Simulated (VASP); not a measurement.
Wanted: the native input for a VASP 6.6.1 run.

- Task: single point
- Functional: PBE
- Dispersion: D3(BJ)
- Potentials or basis: VASP PAW PBE potentials, release 64 (Zr_sv, S)
- Cutoff: 400 eV
- k mesh: 9 × 9 × 1
- Occupations: gaussian, width 0.02 eV
- Spin: no spin polarisation
- Dipole correction: yes
- Further INCAR settings: ALGO = Normal; EDIFF = 1e-06; NBANDS = 19; NELMDL = -8

The structure of ZrS2 lies in POSCAR:

```
ZrS2
1.0
    3.5880000000      0.0000000000      0.0000000000
   -1.7940000000      3.1072991488      0.0000000000
    0.0000000000      0.0000000000     32.0000000000
Zr S
1 2
Direct
    0.0000000000      0.0000000000      0.5000000000
    0.3333333333      0.6666666667      0.5455781250
    0.6666666667      0.3333333333      0.4544218750
```

One way to write it, as run:

INCAR

```
SYSTEM = ZrS2
PREC = Accurate
ENCUT = 400
EDIFF = 1E-6
ISMEAR = 0
SIGMA = 0.02
LREAL = .False.
LASPH = .True.
NELM = 120
ALGO = Normal
ISIF = 2
LWAVE = .False.
LCHARG = .False.
LDIPOL = .True.
IDIPOL = 3
DIPOL = 0.5 0.5 0.500
GGA = PE
IVDW = 12
NBANDS = 19
GGA_COMPAT = .False.
NELMDL = -8
```

KPOINTS

```
regular mesh
0
Gamma
  9 9 1
  0 0 0
```

Potentials or basis: VASP PAW PBE potentials, release 64 (Zr_sv, S).

Run with:

```console
$ cat potpaw_PBE.64/Zr_sv/POTCAR potpaw_PBE.64/S/POTCAR > POTCAR
$ mpirun -np 1 vasp_std > vasp.out
```

Results of the run:

- Largest force: 0.350 eV/Å
- Band gap on the k mesh: 1.01 eV (least direct gap 1.67 eV)
- Dispersion energy per atom: -0.255 eV

Run time: 74 s on 1 thread of Intel Xeon 8481C, with other jobs on the host, peak memory 0.35 GiB.
